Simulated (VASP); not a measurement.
# Ti3C in VASP: a series of runs

Ti3C is run at these levels: PBE; tasks: single point, relaxation of the atoms.

Everything below comes from runs of VASP 6.6.1. Logs are shortened: lines on timing, memory, paths and dates and some standing lists are left out, and cuts for length are marked.

**1. The cell of the first run**

The cell holds a slab with vacuum, 4 atoms: a = 2.819 Å, b = 2.819 Å, c = 19.826 Å, α = 90.00°, β = 90.00°, γ = 109.47°.

**2. Single point, PBE**

INCAR

```
SYSTEM = Ti3C
PREC = Accurate
ENCUT = 520
EDIFF = 1E-6
ISMEAR = 0
SIGMA = 0.1
LREAL = .FALSE.
LASPH = .TRUE.
NELM = 100
ALGO = Normal
ISIF = 2
LWAVE = .FALSE.
LCHARG = .TRUE.
LDIPOL = .TRUE.
IDIPOL = 3
DIPOL = 0.5 0.5 0.355
GGA = PE
LELF = .TRUE.
LVHAR = .TRUE.
LVACPOTAV = .TRUE.
NBANDS = 28
```

KPOINTS

```
regular mesh
0
G
  10 10 1
  0 0 0
```

POSCAR

```
Ti3C
1.0
    2.8192036111      0.0000000000      0.0000000000
   -0.9397345370      2.6579706546      0.0000000000
    0.0000000000      0.0000000000     19.8263803360
Ti C
3 1
Direct
    0.5000000000      0.5000000000      0.2017514005
    0.0000000000      0.0000000000      0.3111715305
    0.5000000000      0.5000000000      0.4199647235
    0.6666666667      1.1666666667      0.4862479018
```

Potentials or basis: VASP PAW PBE potentials, release 64 (Ti_sv, C).

Launch:

```sh
cat potpaw_PBE.64/Ti_sv/POTCAR potpaw_PBE.64/C/POTCAR > POTCAR
mpirun -np 1 vasp_std > vasp.out
```

OUTCAR:

```text
SYSTEM = Ti3C
   PREC = Accurate
   ENCUT = 520
   EDIFF = 1E-6
   ISMEAR = 0
   LREAL = .FALSE.
   LASPH = .TRUE.
   NELM = 100
   ISIF = 2
   GGA = PE

 ion  position               nearest neighbor table
   1  0.500  0.500  0.202-   2 2.71   2 2.71
   2  0.000  0.000  0.311-   3 2.70   3 2.70   1 2.71   1 2.71
   3  0.500  0.500  0.420-   4 1.77   4 2.21   2 2.70   2 2.70
   4  0.667  0.167  0.486-   3 1.77   3 2.21

  LATTYP: Found a base centered orthorhombic cell.
 ALAT       =     3.2553359276
 B/A-ratio  =     1.4142135624
 C/A-ratio  =     6.0904253132

  Lattice vectors:

 A1 = (   2.8192036111,   0.0000000000,   0.0000000000)
 A2 = (  -0.9397345370,   2.6579706546,   0.0000000000)
 A3 = (   0.0000000000,   0.0000000000,  19.8263803360)

Analysis of symmetry for initial positions (statically):
=====================================================================
 Subroutine PRICEL returns:
 Original cell was already a primitive cell.

 Routine SETGRP: Setting up the symmetry group for a
 base centered orthorhombic supercell.

 Subroutine GETGRP returns: Found  1 space group operations
 (whereof  1 operations were pure point group operations)
 out of a pool of  8 trial point group operations.

The static configuration has the point symmetry C_1 .

Analysis of symmetry for dynamics (positions and initial velocities):
=====================================================================
 Subroutine PRICEL returns:
 Original cell was already a primitive cell.

 Routine SETGRP: Setting up the symmetry group for a
 base centered orthorhombic supercell.

 Subroutine GETGRP returns: Found  1 space group operations
 (whereof  1 operations were pure point group operations)
 out of a pool of  8 trial point group operations.

The dynamic configuration has the point symmetry C_1 .

 Subroutine INISYM returns: Found  1 space group operations
 (whereof  1 operations are pure point group operations),
 and found     1 'primitive' translations

----------------------------------------------------------------------------------------

                                     Primitive cell

  volume of cell :     148.5662

  direct lattice vectors                    reciprocal lattice vectors
     2.819203611  0.000000000  0.000000000     0.354710102  0.125408959  0.000000000
    -0.939734537  2.657970655  0.000000000     0.000000000  0.376226878  0.000000000
     0.000000000  0.000000000 19.826380336     0.000000000  0.000000000  0.050437850

  length of vectors
     2.819203611  2.819203611 19.826380336     0.376226878  0.376226878  0.050437850

  position of ions in fractional coordinates (direct lattice)
     0.500000000  0.500000000  0.201751401
     0.000000000  0.000000000  0.311171530
     0.500000000  0.500000000  0.419964724
     0.666666667  0.166666667  0.486247902

  ion indices of the primitive-cell ions
   primitive index   ion index
                 1           1
                 2           2
                 3           3
                 4           4

----------------------------------------------------------------------------------------

 KPOINTS: regular mesh

Automatic generation of k-mesh.
 Grid dimensions read from file:
 generate k-points for:   10   10    1

 Generating k-lattice:

  Cartesian coordinates                     Fractional coordinates (reciprocal lattice)
     0.035471010  0.012540896  0.000000000     0.100000000  0.000000000  0.000000000
     0.000000000  0.037622688  0.000000000     0.000000000  0.100000000  0.000000000
     0.000000000  0.000000000  0.050437850     0.000000000  0.000000000  1.000000000

  Length of vectors
     0.037622688  0.037622688  0.050437850

  Shift w.r.t. Gamma in fractional coordinates (k-lattice)
     0.000000000  0.000000000  0.000000000

 Subroutine IBZKPT returns following result:
 ===========================================

 Found     52 irreducible k-points:

 Following reciprocal coordinates:
            Coordinates               Weight
  0.000000  0.000000  0.000000      1.000000
  0.100000 -0.000000  0.000000      2.000000
  0.000000  0.100000  0.000000      2.000000
  0.200000 -0.000000  0.000000      2.000000
  0.000000  0.200000  0.000000      2.000000
  0.300000  0.000000  0.000000      2.000000
[... 16 lines left out ...]
 -0.300000  0.100000  0.000000      2.000000
  0.100000 -0.300000  0.000000      2.000000
 [... further k-points ...]
   k-points           NKPTS =     52   k-points in BZ     NKDIM =     52   number of bands    NBANDS=     28
   number of dos      NEDOS =    301   number of ions     NIONS =      4
   total plane-waves  NPLWV =  86400
   dimension x,y,z NGX =    24 NGY =   24 NGZ =  150
   dimension x,y,z NGXF=    48 NGYF=   48 NGZF=  300
   ions per type =               3   1
   NGX,Y,Z   is equivalent  to a cutoff of  14.15, 14.15, 12.58 a.u.
   NGXF,Y,Z  is equivalent  to a cutoff of  28.31, 28.31, 25.16 a.u.
 SYSTEM =  Ti3C
   PREC   = accura    normal or accurate (medium, high low for compatibility)
   ISTART =      0    job   : 0-new  1-cont  2-samecut
   ICHARG =      2    charge: 1-file 2-atom 10-const
   ISPIN  =      1    spin polarized calculation?
   LNONCOLLINEAR =      F non collinear calculations
   LSORBIT =      F    spin-orbit coupling
   LASPH  =      T    aspherical Exc in radial PAW
   ENCUT  =  520.0 eV  38.22 Ry    6.18 a.u.   5.24  5.24 36.86*2*pi/ulx,y,z
   NELM   =    100;   NELMIN=  2; NELMDL= -5     # of ELM steps
   EDIFF  = 0.1E-05   stopping-criterion for ELM
   LREAL  =      F    real-space projection
   EDIFFG = 0.1E-04   stopping-criterion for IOM
   NSW    =      0    number of steps for IOM
   IBRION =     -1    ionic relax: 0-MD 1-quasi-New 2-CG
   NFREE  =      0    steps in history (QN), initial steepest desc. (CG)
   ISIF   =      2    stress and relaxation
   ISYM   =      2    0-nonsym 1-usesym 2-fastsym
   POTIM  = 0.5000    time-step for ionic-motion
   TEBEG  =    0.0;   TEEND  =   0.0 temperature during run
   PSTRESS=    0.0 pullay stress
   NELECT =      40.0000    total number of electrons
   NUPDOWN=      -1.0000    fix difference up-down
   EMIN   =  10.00;   EMAX   =-10.00  energy-range for DOS
   EFERMI =   0.00;   METHOD = LEGACY
   ISMEAR =     0;   SIGMA  =   0.10  broadening in eV -4-tet -1-fermi 0-gaus
   EFERMI_NEDOS =   21; number of points for ismear=-14 and -15
   IALGO  =     38    algorithm
   IMIX   =      4    mixing-type and parameters
     AMIX     =   0.40;   BMIX     =  1.00
     AMIX_MAG =   1.60;   BMIX_MAG =  1.00
  volume/ion in A,a.u.               =      37.14       250.64
  Fermi-wavevector in a.u.,A,eV,Ry     =   1.057113  1.997654 15.204350  1.117488
  Thomas-Fermi vector in A             =   2.192374
   LORBIT       =      0    0 simple, 1 ext, 2 COOP (PROOUT), +10 PAW based schemes
   GGA     = PE    functional components
   LHFCALC =     F    Hartree Fock is set to
   AEXX    =    0.0000 exact exchange contribution
   IVDW    =     0    specifies the selected vdW correction
   LEPSILON=     F    determine dielectric tensor
   LRPA    =     F    only Hartree local field effects (RPA)
 non-spin polarized calculation
 Gauss-broadening in eV      SIGMA  =   0.10
  energy-cutoff  :      520.00
  volume of cell :      148.57
 maximum number of plane-waves:      4027
 NGX is ok and might be reduce to    24
   NGX = 11   NGY = 11   NGZ = 73

 dipolmoment           0.000000      0.000000     -0.006250 electrons x Angstroem

 number of electron      39.9999993 magnetization

 dipolmoment           0.000000      0.000000      0.090473 electrons x Angstroem

 Free energy of the ion-electron system (eV)
  ---------------------------------------------------
  ext. energy  EPLUGINS =         0.00000000
  ---------------------------------------------------
  free energy    TOTEN  =       -28.04542766 eV

  energy without entropy =      -28.00766473  energy(sigma->0) =      -28.02654620

 E-fermi :  -0.2407     XC(G=0):  -5.4180

 val. band max:       -0.2478965556   @ k =   0.0000   0.1000   0.0000
 cond. band min:      -0.2352496638   @ k =   0.1000  -0.0000   0.0000
 fundamental gap:      0.0126468918
 Fermi energy:        -0.2407469809

 k-point     1 :       0.0000    0.0000    0.0000
  band No.  band energies     occupation
      1     -56.8814      2.00000
      2     -56.5582      2.00000
      3     -56.0464      2.00000
      4     -33.3027      2.00000
      5     -32.9099      2.00000
      6     -32.8439      2.00000
[... 20 lines left out ...]
     27       2.3941      0.00000
     28       2.4634      0.00000

 k-point     2 :       0.1000   -0.0000    0.0000
  band No.  band energies     occupation
      1     -56.8742      2.00000
      2     -56.5519      2.00000
      3     -56.0401      2.00000
      4     -33.2909      2.00000
      5     -32.9607      2.00000
      6     -32.8241      2.00000
[... 20 lines left out ...]
     27       2.3429      0.00000
     28       2.5480      0.00000

 k-point     3 :       0.0000    0.1000    0.0000
  band No.  band energies     occupation
      1     -56.8743      2.00000
      2     -56.5519      2.00000
      3     -56.0398      2.00000
      4     -33.2908      2.00000
      5     -32.9558      2.00000
      6     -32.8231      2.00000
[... 20 lines left out ...]
     27       2.4069      0.00000
     28       2.4953      0.00000

 k-point     4 :       0.2000   -0.0000    0.0000
  band No.  band energies     occupation
      1     -56.8554      2.00000
      2     -56.5355      2.00000
      3     -56.0238      2.00000
      4     -33.2637      2.00000
      5     -33.0751      2.00000
      6     -32.8610      2.00000
[... 578 lines left out ...]
     27       2.6631      0.00000
     28       3.0930      0.00000

 k-point    23 :      -0.3000    0.1000    0.0000
  band No.  band energies     occupation
      1     -56.8313      2.00000
      2     -56.5124      2.00000
      3     -55.9997      2.00000
      4     -33.2464      2.00000
      5     -33.1740      2.00000
      6     -32.9302      2.00000
[... 20 lines left out ...]
     27       2.3120      0.00000
     28       2.7330      0.00000

 k-point    24 :       0.1000   -0.3000    0.0000
  band No.  band energies     occupation
      1     -56.8313      2.00000
      2     -56.5124      2.00000
      3     -55.9978      2.00000
      4     -33.2433      2.00000
      5     -33.1614      2.00000
      6     -32.9324      2.00000
[... 20 lines left out ...]
     27       2.3092      0.00000
     28       2.7251      0.00000

 [... further k-points ...]

------------------------ aborting loop because EDIFF is reached ----------------------------------------

  FORCE on cell =-STRESS in cart. coord.  units (eV):
  Direction    XX          YY          ZZ          XY          YZ          ZX
  --------------------------------------------------------------------------------------
  -------------------------------------------------------------------------------------
  Total        1.3703831      1.8006816      2.2328092     -1.1374613     -1.9444580      2.3418584
  in kB       14.7785731     19.4190263     24.0792050    -12.2666830    -20.9695496     25.2552197
  external PRESSURE =      19.4256015 kB  Pullay stress =       0.0000000 kB

 VOLUME and BASIS-vectors are now :
 -----------------------------------------------------------------------------
  energy-cutoff  :      520.00
  volume of cell :      148.57
      direct lattice vectors                 reciprocal lattice vectors
     2.819203611  0.000000000  0.000000000     0.354710102  0.125408959  0.000000000
    -0.939734537  2.657970655  0.000000000     0.000000000  0.376226878  0.000000000
     0.000000000  0.000000000 19.826380336     0.000000000  0.000000000  0.050437850

 POSITION                                       TOTAL-FORCE (eV/Angst)
 -----------------------------------------------------------------------------------
      0.93973      1.32899      4.00000         0.056960      0.024941      0.087576
      0.00000      0.00000      6.16941        -0.094063     -0.034132     -1.183018
      0.93973      1.32899      8.32638        -1.778296      1.462917      1.036752
      1.72285      0.44300      9.64054         1.815400     -1.453726      0.058690
 -----------------------------------------------------------------------------------
    total drift:                                0.000010      0.000032     -0.000158

  FREE ENERGIE OF THE ION-ELECTRON SYSTEM (eV)
  ---------------------------------------------------
  free  energy   TOTEN  =       -28.0454276616 eV

  energy  without entropy=      -28.0076647300  energy(sigma->0) =      -28.02654620

 vacuum level on the upper side and lower side of the slab         6.309         4.122
```

Wall time 11 min (1 thread of Intel Xeon 8259CL, shared host); peak memory 0.38 GiB.

Results:

* Free energy: -28.0454 eV
* Largest force: 2.525 eV/Å
* Band gap on the k mesh: zero (bands 20 and 21 overlap by 0.64 eV)

Forces in eV/Å, atoms in the order of the input:
```
Ti   0.057  0.025  0.088
Ti  -0.094 -0.034 -1.183
Ti  -1.778  1.463  1.037
C    1.815 -1.454  0.059
```

Levels at points of the mesh, in eV from the Fermi level:
```csv
k point,band 17,band 18,band 19,band 20,band 21,band 22,band 23,band 24
"(0.00, 0.00, 0.00)",-0.90,-0.21,-0.14,-0.03,0.70,0.79,1.20,1.22
"(0.50, 0.00, 0.00)",-1.68,-0.61,-0.44,-0.08,0.03,0.34,1.14,2.41
"(0.00, 0.50, 0.00)",-1.37,-0.49,-0.39,-0.16,0.21,0.38,1.17,2.53
"(0.50, 0.50, 0.00)",-1.78,-1.16,-0.59,-0.32,0.29,1.06,1.85,2.18
```

(Continued in part 2 of 2.)
